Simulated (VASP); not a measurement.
Na: single point with PBE

The system is Na.

```xyz
3
Lattice="3.1967 -1.8566 0.0000 3.1967 1.8566 0.0000 -2.1745 0.0000 9.3649" Properties=species:S:1:pos:R:3 pbc="T T T"
Na    0.0000    0.0000    0.0000
Na   -0.0277    0.0000    6.2433
Na    4.2465    0.0000    3.1215
```

```yaml
Program: VASP 6.6.1
Task: single point
Functional: PBE
Potentials_or_basis: VASP PAW PBE potentials, release 64 (Na_pv)
Cutoff: 520 eV
k_mesh: 10 × 10 × 4
Occupations: gaussian, width 0.05 eV
Spin: no spin polarisation
```

The pressure is 0.0 GPa and the band gap on the k mesh is zero (an odd number of electrons rules out a gap without spin polarisation).

Stress tensor (GPa, compression positive):
```
 0.26  0.00 -0.17
 0.00  0.17  0.00
-0.17  0.00 -0.40
```

Levels at points of the mesh, in eV from the Fermi level:
```csv
k point,band 9,band 10,band 11,band 12,band 13,band 14
"(0.00, 0.00, 0.00)",-24.86,-3.25,-1.50,-1.50,3.51,3.51
"(0.50, 0.00, 0.00)",-24.87,0.38,0.50,1.33,1.79,2.63
"(0.50, 0.50, 0.00)",-24.87,0.56,0.66,0.98,1.39,3.31
"(0.00, 0.00, 0.50)",-24.87,-2.80,-2.80,0.45,0.80,7.07
"(0.50, 0.00, 0.50)",-24.87,0.52,0.61,0.97,1.38,3.24
"(0.50, 0.50, 0.50)",-24.87,0.40,0.53,1.39,1.85,2.62
```

Wall time 2.8 min on 1 thread of Intel(R) Xeon(R) Platinum 8259CL CPU @ 2.50GHz (Skylake/Cascade Lake) (shared host), peak memory 0.32 GiB.
